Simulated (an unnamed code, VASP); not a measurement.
**One calculation of CsSnBr3, two programs**

The input POSCAR:

```
CsSnBr3
1.0
    5.8411490944      0.0000000000      0.0000000000
    0.0000000000      5.8411490944      0.0000000000
    0.0000000000      0.0000000000      5.8411490944
Cs Sn Br
1 1 3
Direct
    0.0000000000      0.0000000000      0.0000000000
    0.5000000000      0.5000000000      0.5000000000
    0.5000000000      0.5000000000      0.0000000000
    0.5000000000      0.0000000000      0.5000000000
    0.0000000000      0.5000000000      0.5000000000
```

INCAR.step1

```
SYSTEM = CsSnBr3
  ALGO = Normal
  EDIFF = 1E-5
  ENCUT = 400
  GGA = PE
  GGA_COMPAT = .False.
  ISIF = 2
  ISMEAR = 0
  LASPH = .True.
  LCHARG = .False.
  LREAL = .False.
  LWAVE = .True.
  NBANDS = 30
  NELM = 120
  PREC = Accurate
  SIGMA = 0.01
```

File INCAR.step2:

```
SYSTEM = CsSnBr3
  AEXX = 0.1
  ALGO = Normal
  EDIFF = 1E-6
  ENCUT = 400
  GGA = PE
  GGA_COMPAT = .False.
  HFSCREEN = 0.3
  ISIF = 2
  ISMEAR = 0
  ISTART = 1
  LASPH = .True.
  LCHARG = .False.
  LHFCALC = .True.
  LREAL = .False.
  LWAVE = .False.
  NBANDS = 30
  NELM = 120
  PREC = Accurate
  PRECFOCK = Normal
  SIGMA = 0.01
```

File KPOINTS:

```
k-points
0
Gamma
  2 2 2
  0 0 0
```

Input for the unnamed code:

```yaml
crystal:
  lattice:
    - [5.8411490944, 0.0, 0.0]
    - [0.0, 5.8411490944, 0.0]
    - [0.0, 0.0, 5.8411490944]
  atoms:
    - { symbol: Cs, position: [0.0, 0.0, 0.0] }
    - { symbol: Sn, position: [0.5, 0.5, 0.5] }
    - { symbol: Br, position: [0.5, 0.5, 0.0] }
    - { symbol: Br, position: [0.5, 0.0, 0.5] }
    - { symbol: Br, position: [0.0, 0.5, 0.5] }
kpoints:
  mp_grid: { grid: [2, 2, 2] }
hamiltonian:
  xc: { exchange: pbe, correlation: pbe, exx: { coeff: 0.1, omega: 0.3 } }
scf:
  occupations: { method: fixed }
  n_extra_bands: 5
output:
  forces: true
  stress: true
  eigenvalues: true
```

Alike in both runs: task single point; functional PBE-based screened hybrid with a share of 0.1 of exact exchange and HFSCREEN = 0.3; k mesh 2 × 2 × 2; no spin polarisation.

|  | VASP | unnamed code |
| --- | --- | --- |
| version | VASP 6.6.1 | unnamed code |
| potentials or method | VASP PAW PBE potentials, release 64 (Cs_sv, Sn_d, Br) | plane waves |
| plane-wave cutoff (eV) | 400 | 420 |
| occupations | gaussian, width 0.01 eV | fixed |
| valence electrons in the cell | 44 | 44 |

```csv
,VASP,unnamed code,unnamed code less VASP
gap on the k mesh at the Fermi level (eV),0.62,0.62,-0.001
pressure (GPa),2.0,2.0,+0.04
```

VASP's potentials were made for PBE, not for PBE-based screened hybrid. The unnamed code's warnings: stress exchange threshold loose, stress scf threshold loose.

The k mesh is coarse, so the values compare programs but aren't converged. Spin-orbit coupling is off throughout.

Run times:

- unnamed code: 10 s of wall time on 4 threads of an Arm Neoverse V2, started by `dft run input.yaml --threads 4 --pin off --max-ram 4608MiB --backend cpu --events-out ev --progress --plain --runs-dir out`.

Each run was timed once on a shared host, so it is rough. A time includes anything else that the run computed. The unnamed code was a development build.
